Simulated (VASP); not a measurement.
Write the native input for VASP 6.6.1 that does the following.

| Quantity | Value |
| --- | --- |
| Task | single point |
| Functional | PBEsol |
| Dispersion | D3(BJ) |
| Potentials or basis | VASP PAW PBE potentials, release 64 (Ta_pv) |
| Cutoff | 500 eV |
| k mesh | 8 × 8 × 8 |
| Occupations | gaussian, width 0.1 eV |
| Spin | no spin polarisation |
| Dipole correction | no |
| Further INCAR settings | ALGO = Normal; EDIFF = 1e-06; NBANDS = 12 |

The structure of Ta lies in POSCAR:

```
Ta
1.0
   -1.6188802517      1.6188802517      1.6188802517
    1.6188802517     -1.6188802517      1.6188802517
    1.6188802517      1.6188802517     -1.6188802517
Ta
1
Direct
    0.0000000000      0.0000000000      0.0000000000
```

One way to write it, as run:

INCAR

```
PREC = Accurate
ENCUT = 500
EDIFF = 1E-6
ISMEAR = 0
SIGMA = 0.1
LREAL = F
LASPH = T
NELM = 120
ALGO = Normal
ISIF = 2
LWAVE = F
LCHARG = F
GGA = PS
IVDW = 12
NBANDS = 12
GGA_COMPAT = F
```

KPOINTS

```
regular mesh
0
Gamma
  8 8 8
```

Potentials or basis: VASP PAW PBE potentials, release 64 (Ta_pv).

Command:

```sh
$ cat potpaw_PBE.64/Ta_pv/POTCAR > POTCAR
$ mpirun -np 1 vasp_std > vasp.out
```

Results of the run:

The pressure is 0.4 GPa and the band gap on the k mesh is zero (an odd number of electrons rules out a gap without spin polarisation). The dispersion energy per atom is -0.773 eV.

Caveat: the PAW data sets were made with another functional, which shifts forces and pressure a little; spin-orbit coupling is left out, which moves the levels of the heavy elements.

Run time: 6.1 s on 1 thread of Intel Xeon 8481C, with other jobs on the host, peak memory 0.13 GiB.
